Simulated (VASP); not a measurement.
**Cs2Hg2F5 (a cell with a defect): single point with PBE**

Cs2Hg2F5 (a cell with a defect):

```
Cs Hg F
1.0
     8.99419   -0.16871    0.02519
    -0.08435    4.67314    0.00198
     0.01260    0.00198    4.62502
Cs Hg F
2 2 5
Cartesian
  -0.0670 4.6428 0.0541
  4.4128 -0.0617 0.0660
  2.1775 2.2989 2.2946
  6.6386 2.2180 2.3649
  0.0171 2.3088 2.2914
  4.4757 2.1689 2.3267
  2.2084 4.5813 2.3174
  6.7131 4.5380 2.4054
  6.7442 2.2831 4.6006
```

* Program: VASP 6.6.1
* Task: single point
* Functional: PBE
* Potentials or basis: VASP PAW PBE potentials, release 64 (Cs_sv, Hg_sv_GW, F)
* Cutoff: 520 eV
* k mesh: 2 × 4 × 4, shifted
* Occupations: fermi-dirac, width 0.1 eV
* Spin: no spin polarisation
* Dipole correction: no
* k mesh for the DOS: 3 × 6 × 6
* Occupations for the DOS: tetrahedron
* Further INCAR settings: ALGO = Normal; EDIFF = 1e-06; NBANDS = 56

```yaml
Valence_electrons_inside_the_program's_atomic_spheres: Cs 6.57; Hg 17.73, 17.67; F 6.04, 6.05 (each value once)
```

Levels at points of the mesh, in eV from the Fermi level:
| k point | band 43 | band 44 | band 45 | band 46 | band 47 | band 48 | band 49 | band 50 |
| --- | --- | --- | --- | --- | --- | --- | --- | --- |
| (0.00, 0.00, 0.00) | -3.75 | -3.72 | -3.70 | -3.65 | -1.65 | 1.32 | 3.71 | 4.30 |
| (0.00, 0.50, 0.00) | -3.65 | -3.44 | -3.42 | -1.76 | 0.59 | 2.11 | 3.60 | 4.60 |
| (0.00, 0.00, 0.50) | -3.69 | -3.50 | -3.46 | -2.80 | -0.03 | 1.68 | 2.27 | 5.05 |
| (0.00, 0.50, 0.50) | -3.38 | -3.38 | -1.77 | -1.63 | 1.13 | 1.38 | 3.39 | 4.10 |

It took 8.2 min on 1 thread of Intel(R) Xeon(R) Platinum 8488C (Sapphire Rapids), on a shared host, peak memory 0.65 GiB.

Caveat: spin-orbit coupling is left out, which moves the levels of the heavy elements; an odd number of electrons without spin polarisation forces a metal; a magnetic or distorted state may lie lower.
